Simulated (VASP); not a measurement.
# AcP (Fm-3m) in VASP: single point with PBE

Aim: the single point of AcP with PBE.

Program: VASP 6.6.1. These are calculated values, not measurements. Logs are shortened: lines on timing, memory, paths and dates and some standing lists are left out, and cuts for length are marked.

## Step 1: The cell of the first run

It takes space group Fm-3m (No. 225, cubic). The conventional cell has a = 6.463 Å, b = 6.463 Å, c = 6.463 Å, α = 90.00°, β = 90.00°, γ = 90.00°. Within 4.3 Å of Ac (site symmetry m-3m) lie 6 P at 3.23 Å. Within 4.3 Å of P (site symmetry m-3m) lie 6 Ac at 3.23 Å.

## Step 2: Single point, PBE (33.75 Å³/atom)

Input file INCAR:

```
PREC = Accurate ; ENCUT = 500
EDIFF = 1E-6 ; ISMEAR = 0
SIGMA = 0.05 ; LREAL = False
LASPH = True ; NELM = 200
ALGO = Normal ; ISIF = 2
LWAVE = False ; LCHARG = False
GGA = PE ; NBANDS = 15
GGA_COMPAT = False ; LMAXMIX = 6
```

Input file KPOINTS:

```
Automatic mesh
0
Gamma
  6 6 6
```

Input file POSCAR:

```
AcP
1.0
    0.0000000000      3.2317397778      3.2317397778
    3.2317397778      0.0000000000      3.2317397778
    3.2317397778      3.2317397778      0.0000000000
Ac P
1 1
Direct
    0.5000000000      0.5000000000      0.5000000000
    0.0000000000      0.0000000000      0.0000000000
```

Potentials or basis: VASP PAW PBE potentials, release 64 (Ac, P).

On the command line:

```bash
$ cat potpaw_PBE.64/Ac/POTCAR potpaw_PBE.64/P/POTCAR > POTCAR
$ mpirun -np 1 vasp_std > vasp.out
```

OUTCAR:

```text
PREC = Accurate
   ENCUT = 500
   EDIFF = 1E-6
   ISMEAR = 0
   LREAL = False
   LASPH = True
   NELM = 200
   ISIF = 2
   GGA = PE

 ion  position               nearest neighbor table
   1  0.500  0.500  0.500-   2 3.23   2 3.23   2 3.23   2 3.23   2 3.23   2 3.23
   2  0.000  0.000  0.000-   1 3.23   1 3.23   1 3.23   1 3.23   1 3.23   1 3.23

  LATTYP: Found a face centered cubic cell.
 ALAT       =     6.4634795556

  Lattice vectors:

 A1 = (   0.0000000000,   3.2317397778,   3.2317397778)
 A2 = (   3.2317397778,   0.0000000000,   3.2317397778)
 A3 = (   3.2317397778,   3.2317397778,   0.0000000000)

Analysis of symmetry for initial positions (statically):
=====================================================================
 Subroutine PRICEL returns:
 Original cell was already a primitive cell.

 Routine SETGRP: Setting up the symmetry group for a
 face centered cubic supercell.

 Subroutine GETGRP returns: Found 48 space group operations
 (whereof 48 operations were pure point group operations)
 out of a pool of 48 trial point group operations.

The static configuration has the point symmetry O_h .

Analysis of symmetry for dynamics (positions and initial velocities):
=====================================================================
 Subroutine PRICEL returns:
 Original cell was already a primitive cell.

 Routine SETGRP: Setting up the symmetry group for a
 face centered cubic supercell.

 Subroutine GETGRP returns: Found 48 space group operations
 (whereof 48 operations were pure point group operations)
 out of a pool of 48 trial point group operations.

The dynamic configuration has the point symmetry O_h .

 Subroutine INISYM returns: Found 48 space group operations
 (whereof 48 operations are pure point group operations),
 and found     1 'primitive' translations

----------------------------------------------------------------------------------------

                                     Primitive cell

  volume of cell :      67.5055

  direct lattice vectors                    reciprocal lattice vectors
     0.000000000  3.231739778  3.231739778    -0.154715427  0.154715427  0.154715427
     3.231739778  0.000000000  3.231739778     0.154715427 -0.154715427  0.154715427
     3.231739778  3.231739778  0.000000000     0.154715427  0.154715427 -0.154715427

  length of vectors
     4.570370224  4.570370224  4.570370224     0.267974980  0.267974980  0.267974980

  position of ions in fractional coordinates (direct lattice)
     0.500000000  0.500000000  0.500000000
     0.000000000  0.000000000  0.000000000

  ion indices of the primitive-cell ions
   primitive index   ion index
                 1           1
                 2           2

----------------------------------------------------------------------------------------

 KPOINTS: Automatic mesh

Automatic generation of k-mesh.
 Grid dimensions read from file:
 generate k-points for:    6    6    6

 Generating k-lattice:

  Cartesian coordinates                     Fractional coordinates (reciprocal lattice)
    -0.025785905  0.025785905  0.025785905     0.166666667  0.000000000  0.000000000
     0.025785905 -0.025785905  0.025785905     0.000000000  0.166666667  0.000000000
     0.025785905  0.025785905 -0.025785905     0.000000000  0.000000000  0.166666667

  Length of vectors
     0.044662497  0.044662497  0.044662497

  Shift w.r.t. Gamma in fractional coordinates (k-lattice)
     0.000000000  0.000000000  0.000000000

 Subroutine IBZKPT returns following result:
 ===========================================

 Found     16 irreducible k-points:

 Following reciprocal coordinates:
            Coordinates               Weight
  0.000000  0.000000  0.000000      1.000000
  0.166667  0.000000  0.000000      8.000000
  0.333333  0.000000  0.000000      8.000000
  0.500000  0.000000  0.000000      4.000000
  0.166667  0.166667  0.000000      6.000000
  0.333333  0.166667  0.000000     24.000000
[... 8 lines left out ...]
 -0.333333  0.333333  0.166667     24.000000
 -0.333333  0.500000  0.166667     12.000000
   k-points           NKPTS =     16   k-points in BZ     NKDIM =     16   number of bands    NBANDS=     15
   number of dos      NEDOS =    301   number of ions     NIONS =      2
   total plane-waves  NPLWV =  46656
   dimension x,y,z NGX =    36 NGY =   36 NGZ =   36
   dimension x,y,z NGXF=    72 NGYF=   72 NGZF=   72
   ions per type =               1   1
   NGX,Y,Z   is equivalent  to a cutoff of  13.09, 13.09, 13.09 a.u.
   NGXF,Y,Z  is equivalent  to a cutoff of  26.19, 26.19, 26.19 a.u.
 SYSTEM =  unknown system
   PREC   = accura    normal or accurate (medium, high low for compatibility)
   ISTART =      0    job   : 0-new  1-cont  2-samecut
   ICHARG =      2    charge: 1-file 2-atom 10-const
   ISPIN  =      1    spin polarized calculation?
   LNONCOLLINEAR =      F non collinear calculations
   LSORBIT =      F    spin-orbit coupling
   LASPH  =      T    aspherical Exc in radial PAW
   ENCUT  =  500.0 eV  36.75 Ry    6.06 a.u.   8.33  8.33  8.33*2*pi/ulx,y,z
   NELM   =    200;   NELMIN=  2; NELMDL= -5     # of ELM steps
   EDIFF  = 0.1E-05   stopping-criterion for ELM
   LREAL  =      F    real-space projection
   EDIFFG = 0.1E-04   stopping-criterion for IOM
   NSW    =      0    number of steps for IOM
   IBRION =     -1    ionic relax: 0-MD 1-quasi-New 2-CG
   NFREE  =      0    steps in history (QN), initial steepest desc. (CG)
   ISIF   =      2    stress and relaxation
   ISYM   =      2    0-nonsym 1-usesym 2-fastsym
   POTIM  = 0.5000    time-step for ionic-motion
   TEBEG  =    0.0;   TEEND  =   0.0 temperature during run
   PSTRESS=    0.0 pullay stress
   NELECT =      16.0000    total number of electrons
   NUPDOWN=      -1.0000    fix difference up-down
   EMIN   =  10.00;   EMAX   =-10.00  energy-range for DOS
[... 5 lines left out ...]
     AMIX     =   0.40;   BMIX     =  1.00
     AMIX_MAG =   1.60;   BMIX_MAG =  1.00
  volume/ion in A,a.u.               =      33.75       227.77
  Fermi-wavevector in a.u.,A,eV,Ry     =   1.013138  1.914552 13.965671  1.026448
  Thomas-Fermi vector in A             =   2.146289
   LORBIT       =      0    0 simple, 1 ext, 2 COOP (PROOUT), +10 PAW based schemes
   GGA     = PE    functional components
   LHFCALC =     F    Hartree Fock is set to
   AEXX    =    0.0000 exact exchange contribution
   IVDW    =     0    specifies the selected vdW correction
   LEPSILON=     F    determine dielectric tensor
   LRPA    =     F    only Hartree local field effects (RPA)
 non-spin polarized calculation
 Gauss-broadening in eV      SIGMA  =   0.05
  energy-cutoff  :      500.00
  volume of cell :       67.51
 maximum number of plane-waves:      1736
 NGX is ok and might be reduce to    36
   NGX = 17   NGY = 17   NGZ = 17

 number of electron      16.0000000 magnetization

 Free energy of the ion-electron system (eV)
  ---------------------------------------------------
  ext. energy  EPLUGINS =         0.00000000
  ---------------------------------------------------
  free energy    TOTEN  =       -12.32473343 eV

  energy without entropy =      -12.32472471  energy(sigma->0) =      -12.32472907

 E-fermi :   4.7503     XC(G=0):  -9.1965

 val. band max:        4.6442622716   @ k =   0.0000   0.0000   0.0000
 cond. band min:       4.8563465240   @ k =   0.5000   0.5000   0.0000
 fundamental gap:      0.2120842524
 Fermi energy:         4.7503043386

 k-point     1 :       0.0000    0.0000    0.0000
  band No.  band energies     occupation
      1     -30.0202      2.00000
      2      -9.5764      2.00000
      3      -9.5764      2.00000
      4      -9.5764      2.00000
      5      -4.3141      2.00000
      6       4.6443      1.99729
      7       4.6443      1.99729
      8       4.6443      1.99729
      9       6.6192      0.00000
     10       6.6192      0.00000
     11       6.6192      0.00000
     12       7.0101      0.00000
     13       7.5501      0.00000
     14       7.5501      0.00000
     15       8.9792      0.00000

 k-point     2 :       0.1667    0.0000    0.0000
  band No.  band energies     occupation
      1     -30.0162      2.00000
      2      -9.7308      2.00000
      3      -9.5872      2.00000
      4      -9.5872      2.00000
      5      -4.0131      2.00000
      6       3.5520      2.00000
      7       4.1268      2.00000
      8       4.1268      2.00000
      9       6.6353      0.00000
     10       7.0080      0.00000
     11       7.0080      0.00000
     12       8.3141      0.00000
     13       8.4134      0.00000
     14       8.4134      0.00000
     15       9.6458      0.00000

 k-point     3 :       0.3333    0.0000    0.0000
  band No.  band energies     occupation
      1     -30.0084      2.00000
      2     -10.0066      2.00000
      3      -9.6086      2.00000
      4      -9.6086      2.00000
      5      -3.4007      2.00000
      6       2.2399      2.00000
      7       3.4672      2.00000
      8       3.4672      2.00000
      9       7.1141      0.00000
     10       8.0134      0.00000
     11       8.0134      0.00000
     12       9.9004      0.00000
     13       9.9004      0.00000
     14      10.0604      0.00000
     15      10.5265      0.00000
[... 199 lines left out ...]
 k-point    15 :      -0.3333    0.3333    0.1667
  band No.  band energies     occupation
      1     -30.0006      2.00000
      2      -9.9679      2.00000
      3      -9.8011      2.00000
      4      -9.7005      2.00000
      5      -3.4675      2.00000
      6       2.6557      2.00000
      7       3.6257      2.00000
      8       3.6579      2.00000
      9       7.3146      0.00000
     10       7.4311      0.00000
     11       9.5144      0.00000
     12       9.6241      0.00000
     13       9.8170      0.00000
     14      10.1685      0.00000
     15      10.8706      0.00000

 k-point    16 :      -0.3333    0.5000    0.1667
  band No.  band energies     occupation
      1     -29.9994      2.00000
      2      -9.9188      2.00000
      3      -9.7982      2.00000
      4      -9.7701      2.00000
      5      -3.6717      2.00000
      6       3.3208      2.00000
      7       3.7681      2.00000
      8       3.8942      2.00000
      9       6.2110      0.00000
     10       8.3453      0.00000
     11       8.9101      0.00000
     12       9.6783      0.00000
     13      10.1569      0.00000
     14      10.3524      0.00000
     15      10.4527      0.00000

------------------------ aborting loop because EDIFF is reached ----------------------------------------

  FORCE on cell =-STRESS in cart. coord.  units (eV):
  Direction    XX          YY          ZZ          XY          YZ          ZX
  --------------------------------------------------------------------------------------
  -------------------------------------------------------------------------------------
  Total       -1.8880971     -1.8880971     -1.8880971     -0.0000000      0.0000000      0.0000000
  in kB      -44.8121479    -44.8121479    -44.8121479     -0.0000000      0.0000000      0.0000000
  external PRESSURE =     -44.8121479 kB  Pullay stress =       0.0000000 kB

 VOLUME and BASIS-vectors are now :
 -----------------------------------------------------------------------------
  energy-cutoff  :      500.00
  volume of cell :       67.51
      direct lattice vectors                 reciprocal lattice vectors
     0.000000000  3.231739778  3.231739778    -0.154715427  0.154715427  0.154715427
     3.231739778  0.000000000  3.231739778     0.154715427 -0.154715427  0.154715427
     3.231739778  3.231739778  0.000000000     0.154715427  0.154715427 -0.154715427

 POSITION                                       TOTAL-FORCE (eV/Angst)
 -----------------------------------------------------------------------------------
      3.23174      3.23174      3.23174        -0.000000      0.000000     -0.000000
      0.00000      0.00000      0.00000         0.000000     -0.000000      0.000000
 -----------------------------------------------------------------------------------
    total drift:                                0.000000      0.000000      0.000000

  FREE ENERGIE OF THE ION-ELECTRON SYSTEM (eV)
  ---------------------------------------------------
  free  energy   TOTEN  =       -12.3247334347 eV

  energy  without entropy=      -12.3247247121  energy(sigma->0) =      -12.32472907
```

It took 18 s on 1 thread of AMD EPYC 7R13 (Zen 3), shared host; peak memory 0.18 GiB.

Results:

* Free energy: -12.3247 eV
* Pressure: -4.5 GPa
* Band gap on the k mesh: 0.21 eV (least direct gap 0.41 eV)

Caveat: the cell stands under tension; spin-orbit coupling is left out, which moves the levels of the heavy elements.
